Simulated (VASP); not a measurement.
Here is a VASP 6.6.1 calculation.

The input INCAR:

```
PREC = Accurate
ENCUT = 500
EDIFF = 1E-6
ISMEAR = 0
SIGMA = 0.15
LREAL = False
LASPH = True
NELM = 120
ALGO = Normal
ISIF = 2
LWAVE = False
LCHARG = True
GGA = PE
LELF = True
LVHAR = True
NBANDS = 16
GGA_COMPAT = False
```

KPOINTS

```
Automatic mesh
0
Gamma
  18 18 18
```

The input POSCAR:

```
InP
1.0
   -0.2077620312      2.7701604164      2.7701604164
    2.7701604164     -0.2077620312      2.7701604164
    2.5623983852      2.5623983852      0.0000000000
In P
1 1
Direct
    0.0000000000      0.0000000000      0.0000000000
    0.5000000000      0.5000000000      0.5000000000
```

Potentials or basis: VASP PAW PBE potentials, release 64 (In_d, P).

The run is started by

```bash
$ cat potpaw_PBE.64/In_d/POTCAR potpaw_PBE.64/P/POTCAR > POTCAR
$ mpirun -np 1 vasp_std > vasp.out
```

Question: What does it give for the band gap on the k mesh?

Answer: Zero (bands 9 and 10 overlap by 3.17 eV).

Question: Predict the pressure.

Answer: 0.3 GPa.

Stress tensor (GPa, compression positive):
```
 0.82  3.29  0.00
 3.29  0.82  0.00
 0.00  0.00 -0.63
```

Caveat: the cell differs from its parent crystal (strain -0.1500 x Voigt [0, 0, 0, 0, 0, 1]); spin-orbit coupling is left out, which moves the levels of the heavy elements.

The PBE single point behind this (2 atoms in its input) took 9.4 min on one MPI rank of virtual AMD Turin. The host was shared, so the time is rough.
